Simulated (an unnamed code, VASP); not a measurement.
Two plane-wave programs on ZnS2

```
CELL_PARAMETERS angstrom
0.00000 2.96318 2.96318
2.96318 0.00000 2.96318
2.96318 2.96318 0.00000
ATOMIC_POSITIONS crystal
Zn 0.00000 0.00000 0.00000
S 0.25000 0.25000 0.25000
S 0.75000 0.75000 0.75000
```

Alike in both runs: task relaxation of cell and atoms; functional r2SCAN; k mesh 14 × 14 × 14; occupations gaussian, width 0.1 eV; no spin polarisation.

```csv
,VASP,unnamed code
version,VASP 6.6.1,unnamed code
potentials or method,"VASP PAW PBE potentials, release 64 (Zn, S)","scalar-relativistic, plane waves, PAW"
plane-wave cutoff (eV),600,500
valence electrons in the cell,24,24
```

VASP gave:

```
gap on the k mesh at the Fermi level, each at its own relaxed structure (eV)  : none
relaxed volume (Å³/atom)                                                      : 18.14
relaxed length of the cell vector where the two differ most in proportion (Å) : 4.253
```

**Question.** What did the unnamed code give for the same quantities?

**Answer.** gap on the k mesh at the Fermi level, each at its own relaxed structure (eV): none; relaxed volume (Å³/atom): 18.11; relaxed length of the cell vector where the two differ most in proportion (Å): 4.252.

VASP's potentials were made for PBE, not for r2SCAN. A gap of «none» marks a metal or a gap that the smearing closes.

Time and hardware:

- unnamed code: 105 s of wall time on 1 thread of an AMD EPYC 7R43 (Zen 3), started by `dft run input.yaml --threads 1 --pin off --max-ram 2560MiB --backend cpu --events-out ev --progress --plain --runs-dir out`.

Each time is that of a single run on a shared host, so it is rough. The unnamed code's time covers its whole relaxation, of 4 steps. The unnamed code was a development build. These times show the scale of the cost.
